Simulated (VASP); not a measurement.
Here is a VASP 6.6.1 calculation.

INCAR

```
SYSTEM = Cu4O
  PREC = Accurate
  ENCUT = 1340
  EDIFF = 1E-6
  ISMEAR = 0
  SIGMA = 0.1
  LREAL = .False.
  LASPH = .True.
  NELM = 120
  ALGO = Normal
  ISIF = 2
  LWAVE = .False.
  LCHARG = .False.
  GGA = PE
  NBANDS = 49
  GGA_COMPAT = .False.
```

Contents of KPOINTS:

```
Automatic mesh
0
Gamma
  6 6 6
  0 0 0
```

Contents of POSCAR:

```
Cu4O
1.0
    4.9778662154      0.0000000000      0.0000000000
   -2.4889331077      4.3109585992      0.0000000000
    0.0000000000      0.0000000000      3.5599127182
Cu O
4 1
Direct
    0.0000000000      0.0000000000      0.0000000000
    0.5000000000      0.0000000000      0.0000000000
    0.0000000000      0.5000000000      0.0000000000
    0.5000000000      0.5000000000      0.0000000000
    0.0000000000      0.0000000000      0.5000000000
```

Potentials or basis: VASP PAW PBE potentials, release 64 (Cu_sv_GW, O_h).

Command:

```sh
$ cat potpaw_PBE.64/Cu_sv_GW/POTCAR potpaw_PBE.64/O_h/POTCAR > POTCAR
$ mpirun -np 1 vasp_std > vasp.out
```

(1) Estimate the pressure.

(2) What does it give for the band gap on the k mesh?

Answers

(1) 0.0 GPa.

(2) zero (bands 41 and 42 overlap by 1.03 eV).

The PBE single point behind this (5 atoms in its input) took 10 min on one MPI rank of Intel Xeon 6975P-C (Granite Rapids). The host was shared, so the time is rough.
